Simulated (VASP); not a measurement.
# GaP (F-43m) in VASP: vibrations by perturbation theory with LDA

Aim: the vibrations by perturbation theory of GaP with LDA.

All numbers are computed with VASP 6.6.1; they aren't measurements. Logs are shortened: lines on timing, memory, paths and dates and some standing lists are left out, and cuts for length are marked.

**1. The cell of the first run**

It takes space group F-43m (No. 216, cubic). The conventional cell has a = 5.376 Å, b = 5.376 Å, c = 5.376 Å, α = 90.00°, β = 90.00°, γ = 90.00°. Ga (site symmetry -43m) has 4 P at 2.33 Å within 3.1 Å. Within 3.1 Å of P (site symmetry -43m) lie 4 Ga at 2.33 Å.

**2. Vibrations by perturbation theory, LDA**

Input file INCAR:

```
ALGO = Normal
EDIFF = 1E-8
ENCUT = 500
GGA = CA
GGA_COMPAT = F
IBRION = 8
ISIF = 2
ISMEAR = 0
LASPH = T
LCHARG = F
LREAL = F
LWAVE = F
NBANDS = 16
NELM = 120
NSW = 1
PREC = Accurate
SIGMA = 0.01
```

Input file KPOINTS:

```
k-points
0
Gamma
  10 10 10
```

Input file POSCAR:

```
GaP
1.0
    0.0000000000      2.6881711610      2.6881711610
    2.6881711610      0.0000000000      2.6881711610
    2.6881711610      2.6881711610      0.0000000000
Ga P
1 1
Direct
    0.0000000000      0.0000000000      0.0000000000
    0.2500000000      0.2500000000      0.2500000000
```

Potentials or basis: VASP PAW LDA potentials, release 64 (Ga_d, P).

On the command line:

```
> cat potpaw_LDA.64/Ga_d/POTCAR potpaw_LDA.64/P/POTCAR > POTCAR
> mpirun -np 1 vasp_std > vasp.out
```

OUTCAR:

```text
EDIFF = 1E-8
   ENCUT = 500
   GGA = CA
   IBRION = 8
   ISIF = 2
   ISMEAR = 0
   LASPH = T
   LREAL = F
   NELM = 120
   NSW = 1
   PREC = Accurate

 ion  position               nearest neighbor table
   1  0.000  0.000  0.000-   2 2.33   2 2.33   2 2.33   2 2.33
   2  0.250  0.250  0.250-   1 2.33   1 2.33   1 2.33   1 2.33

  LATTYP: Found a face centered cubic cell.
 ALAT       =     5.3763423220

  Lattice vectors:

 A1 = (   0.0000000000,   2.6881711610,   2.6881711610)
 A2 = (   2.6881711610,   0.0000000000,   2.6881711610)
 A3 = (   2.6881711610,   2.6881711610,   0.0000000000)

Analysis of symmetry for initial positions (statically):
=====================================================================
 Subroutine PRICEL returns:
 Original cell was already a primitive cell.

 Routine SETGRP: Setting up the symmetry group for a
 face centered cubic supercell.

 Subroutine GETGRP returns: Found 24 space group operations
 (whereof 24 operations were pure point group operations)
 out of a pool of 48 trial point group operations.

The static configuration has the point symmetry T_d .

Analysis of symmetry for dynamics (positions and initial velocities):
=====================================================================
 Subroutine PRICEL returns:
 Original cell was already a primitive cell.

 Routine SETGRP: Setting up the symmetry group for a
 face centered cubic supercell.

 Subroutine GETGRP returns: Found 24 space group operations
 (whereof 24 operations were pure point group operations)
 out of a pool of 48 trial point group operations.

The dynamic configuration has the point symmetry T_d .

 Subroutine INISYM returns: Found 24 space group operations
 (whereof 24 operations are pure point group operations),
 and found     1 'primitive' translations

----------------------------------------------------------------------------------------

                                     Primitive cell

  volume of cell :      38.8509
[... 613 lines left out ...]

 VOLUME and BASIS-vectors are now :
 -----------------------------------------------------------------------------
  energy-cutoff  :      500.00
  volume of cell :       38.85
      direct lattice vectors                 reciprocal lattice vectors
     0.000000000  2.688171161  2.688171161    -0.186000061  0.186000061  0.186000061
     2.688171161  0.000000000  2.688171161     0.186000061 -0.186000061  0.186000061
     2.688171161  2.688171161  0.000000000     0.186000061  0.186000061 -0.186000061

 POSITION                                       TOTAL-FORCE (eV/Angst)
 -----------------------------------------------------------------------------------
      0.00000      0.00000      0.00000         0.000000      0.000000      0.000000
      1.34409      1.34409      1.34409        -0.000000     -0.000000     -0.000000
 -----------------------------------------------------------------------------------
    total drift:                                0.000000      0.000000      0.000000

  FREE ENERGIE OF THE ION-ELECTRON SYSTEM (eV)
  ---------------------------------------------------
  free  energy   TOTEN  =       -10.4519272153 eV

  energy  without entropy=      -10.4519272153  energy(sigma->0) =      -10.45192722

[... ionic steps 2 to 3 ...]

--------------------------------------- Ionic step        4  -------------------------------------------

------------------------ aborting loop because EDIFF is reached ----------------------------------------

[... ionic steps 5 to 6 ...]

--------------------------------------- Ionic step        7  -------------------------------------------

 Free energy of the ion-electron system (eV)
  ---------------------------------------------------
  ---------------------------------------------------
  free energy    TOTEN  =        -0.04767389 eV

  energy without entropy =       -0.04767389

------------------------ aborting loop because EDIFF is reached ----------------------------------------

 INTERNAL STRAIN TENSOR  FOR ION    2  DIRECTION 1   (eV/Angst):
 -----------------------------------------------------------------------------
     0.00933  0.00000  0.00000
     0.00000 -0.00267 -8.13981
     0.00000 -8.13981 -0.00267

 INTERNAL STRAIN TENSOR FOR ION    2 for displacements in x,y,z  (eV/Angst):
          X           Y           Z          XY          YZ          ZX
  --------------------------------------------------------------------------------
  x     0.00000    -0.00000    -0.00000     0.00000    -8.13981     0.00000
  y     0.00000     0.00000     0.00000     0.00000     0.00000    -8.13981
  z    -0.00000    -0.00000     0.00000    -8.13981     0.00000     0.00000

 SECOND DERIVATIVES (NOT SYMMETRIZED)
 ------------------------------------
               1X          1Y          1Z          2X          2Y          2Z
  1X   -10.691640    0.000000    0.000000   10.691640    0.000000    0.000000
  1Y     0.000000  -10.691640    0.000000    0.000000   10.691640    0.000000
  1Z     0.000000    0.000000  -10.691640    0.000000    0.000000   10.691640
  2X    10.715067    0.000000    0.000000  -10.715067    0.000000    0.000000
  2Y     0.000000   10.715067    0.000000    0.000000  -10.715067    0.000000
  2Z     0.000000    0.000000   10.715067    0.000000    0.000000  -10.715067

 Eigenvectors and eigenvalues of the dynamical matrix
 ----------------------------------------------------

   1 f  =   11.046475 THz    69.407051 2PiTHz  368.470750 cm-1    45.684530 meV
             X         Y         Z           dx          dy          dz
      0.000000  0.000000  0.000000     0.000000    0.554193    0.000000
      1.344086  1.344086  1.344086     0.000000   -0.832388   -0.000000
[... 21 lines left out ...]
   6 f/i=    0.005577 THz     0.035039 2PiTHz    0.186016 cm-1     0.023063 meV
             X         Y         Z           dx          dy          dz
      0.000000  0.000000  0.000000     0.089749   -0.579676    0.590585
      1.344086  1.344086  1.344086     0.059753   -0.385941    0.393204

--------------------------------------------------------------------------------------------------------

 ELASTIC MODULI CONTR FROM IONIC RELAXATION (kBar)
 Direction    XX          YY          ZZ          XY          YZ          ZX
 --------------------------------------------------------------------------------
 XX          -0.0000     -0.0000     -0.0000     -0.0000     -0.0000      0.0000
 YY          -0.0000     -0.0000     -0.0000     -0.0000     -0.0000      0.0000
 ZZ          -0.0000     -0.0000     -0.0000      0.0000     -0.0000      0.0000
 XY          -0.0000     -0.0000      0.0000   -252.4223      0.0000      0.0000
 YZ          -0.0000     -0.0000     -0.0000      0.0000   -252.4223     -0.0000
 ZX           0.0000      0.0000      0.0000      0.0000     -0.0000   -252.4223
 --------------------------------------------------------------------------------
```

stdout:

```text
POSCAR found type information on POSCAR GaP
 POSCAR found :  2 types and       2 ions
 scaLAPACK will be used
 LDA part: xc-table for (Slater(with rela. corr.)+CA(PZ))
 , standard interpolation
 POSCAR, INCAR and KPOINTS ok, starting setup
 FFT: planning ... GRIDC
 FFT: planning ... GRID_SOFT
 FFT: planning ... GRID
 WAVECAR not read
 entering main loop
 Linear response reoptimize wavefunctions to high precision
 Linear response DOF=           2
 Linear response progress:
 first order change of Fermi-energy   0.67963E-04
 force on displaced ion       1 direction 1 : -10.692   0.000   0.000
 Linear response progress:
 first order change of Fermi-energy   0.46163E-04
 force on displaced ion       2 direction 1 : -10.715   0.000   0.000
 Linear response finished
```

Wall time 5.1 min (1 thread of Intel Xeon 8481C, shared host); peak memory 0.34 GiB.

What came out:

```yaml
Highest_phonon_frequency_at_Γ_LO-TO_splitting_left_out: 368 cm⁻¹
```

Phonon frequencies in cm⁻¹ (negative: imaginary):
| q point | frequencies |
| --- | --- |
| (0.000, 0.000, 0.000) | 0 0 0 368 368 368 |
